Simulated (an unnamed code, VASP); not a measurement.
Two plane-wave programs on WS2

File INCAR:

```
SYSTEM = WS2
PREC = Accurate
ENCUT = 520
EDIFF = 1E-7
ISMEAR = 0
SIGMA = 0.05
LREAL = Auto
LASPH = .True.
NELM = 80
ALGO = Fast
ISIF = 2
LWAVE = .False.
LCHARG = .False.
LDIPOL = .True.
IDIPOL = 3
DIPOL = 0.5 0.5 0.500
GGA = PS
NBANDS = 122
```

The input KPOINTS:

```
regular mesh
0
Gamma
  8 2 1
  0 0 0
```

POSCAR

```
WS2
1.0
    3.1461313721      0.0000000000      0.0000000000
    0.0000000000     12.6917303819      0.0000000000
    0.0000000000      0.0000000000     24.9903088703
W S
8 16
Direct
    0.0000000000      0.2500000000      0.3001163387
    0.0000000000      0.7500000000      0.3728013064
    0.5000000000      0.2500000000      0.4091437903
    0.5000000000      0.7500000000      0.4818287581
    0.0000000000      0.2500000000      0.5181712419
    0.0000000000      0.7500000000      0.5908562097
    0.5000000000      0.2500000000      0.6271986936
    0.5000000000      0.7500000000      0.6998836613
    0.0000000000      0.8735108938      0.3001163387
    0.0000000000      0.6264891062      0.3001163387
    0.0000000000      0.3735108938      0.3728013064
    0.0000000000      0.1264891062      0.3728013064
    0.5000000000      0.8735108938      0.4091437903
    0.5000000000      0.6264891062      0.4091437903
    0.5000000000      0.3735108938      0.4818287581
    0.5000000000      0.1264891062      0.4818287581
    0.0000000000      0.8735108938      0.5181712419
    0.0000000000      0.6264891062      0.5181712419
    0.0000000000      0.3735108938      0.5908562097
    0.0000000000      0.1264891062      0.5908562097
    0.5000000000      0.8735108938      0.6271986936
    0.5000000000      0.6264891062      0.6271986936
    0.5000000000      0.3735108938      0.6998836613
    0.5000000000      0.1264891062      0.6998836613
```

Input for the unnamed code:

```yaml
crystal:
  lattice:
    - [3.1461313721, 0.0, 0.0]
    - [0.0, 12.6917303819, 0.0]
    - [0.0, 0.0, 24.9903088703]
  atoms:
    - { symbol: W, position: [0.0, 0.25, 0.3001163387] }
    - { symbol: S, position: [0.0, 0.8735108938, 0.3001163387] }
    - { symbol: S, position: [0.0, 0.6264891062, 0.3001163387] }
    - { symbol: W, position: [0.0, 0.75, 0.3728013064] }
    - { symbol: S, position: [0.0, 0.3735108938, 0.3728013064] }
    - { symbol: S, position: [0.0, 0.1264891062, 0.3728013064] }
    - { symbol: W, position: [0.5, 0.25, 0.4091437903] }
    - { symbol: S, position: [0.5, 0.8735108938, 0.4091437903] }
    - { symbol: S, position: [0.5, 0.6264891062, 0.4091437903] }
    - { symbol: W, position: [0.5, 0.75, 0.4818287581] }
    - { symbol: S, position: [0.5, 0.3735108938, 0.4818287581] }
    - { symbol: S, position: [0.5, 0.1264891062, 0.4818287581] }
    - { symbol: W, position: [0.0, 0.25, 0.5181712419] }
    - { symbol: S, position: [0.0, 0.8735108938, 0.5181712419] }
    - { symbol: S, position: [0.0, 0.6264891062, 0.5181712419] }
    - { symbol: W, position: [0.0, 0.75, 0.5908562097] }
    - { symbol: S, position: [0.0, 0.3735108938, 0.5908562097] }
    - { symbol: S, position: [0.0, 0.1264891062, 0.5908562097] }
    - { symbol: W, position: [0.5, 0.25, 0.6271986936] }
    - { symbol: S, position: [0.5, 0.8735108938, 0.6271986936] }
    - { symbol: S, position: [0.5, 0.6264891062, 0.6271986936] }
    - { symbol: W, position: [0.5, 0.75, 0.6998836613] }
    - { symbol: S, position: [0.5, 0.3735108938, 0.6998836613] }
    - { symbol: S, position: [0.5, 0.1264891062, 0.6998836613] }
basis:
  ecutwfc: 420
kpoints:
  mp_grid: { grid: [8, 2, 1] }
hamiltonian:
  xc: pbesol
scf:
  occupations: { method: gaussian, width: 0.05 }
output:
  forces: true
  stress: true
  eigenvalues: true
  write_density: true
  write_potential: true
  elf: true
  volumetric_format: npy
efield:
  axis: 3
  dipole_correction: true
  ramp_width: 0.04
```

Alike in both runs: task single point; functional PBEsol; k mesh 8 × 2 × 1; occupations gaussian, width 0.05 eV; no spin polarisation.

```csv
,VASP,unnamed code
version,VASP 6.6.1,unnamed code
potentials or method,"VASP PAW PBE potentials, release 64 (W_sv, S)","scalar-relativistic, plane waves, PAW"
plane-wave cutoff (eV),520,420
valence electrons in the cell,208,208
```

VASP gave:

```
gap on the k mesh at the Fermi level (eV) : none
rms of the force components (eV/Å)        : 0.807
```

Estimate the unnamed code's values.

gap on the k mesh at the Fermi level (eV): none; rms of the force components (eV/Å): 0.812.

VASP's potentials were made for PBE, not for PBEsol. A gap of «none» marks a metal or a gap that the smearing closes. The unnamed code's warnings: xc potential rough in thin density.

Spin-orbit coupling is off throughout.

Run times:

|  | unnamed code | VASP |
| --- | --- | --- |
| wall time | 81 s | not given |
| run on | 2 threads | 1 core |
| processor | AMD EPYC 7R43 (Zen 3) | virtual AMD Turin |
| launch command | `dft run input.yaml --threads 2 --pin off --max-ram 5120MiB --backend cpu --events-out ev --progress --plain --runs-dir out` | `mpirun -np 1 vasp_std > vasp.out` |

Each time is that of a single run on a shared host, so it is rough. A time includes anything else that the run computed. The unnamed code was a development build.
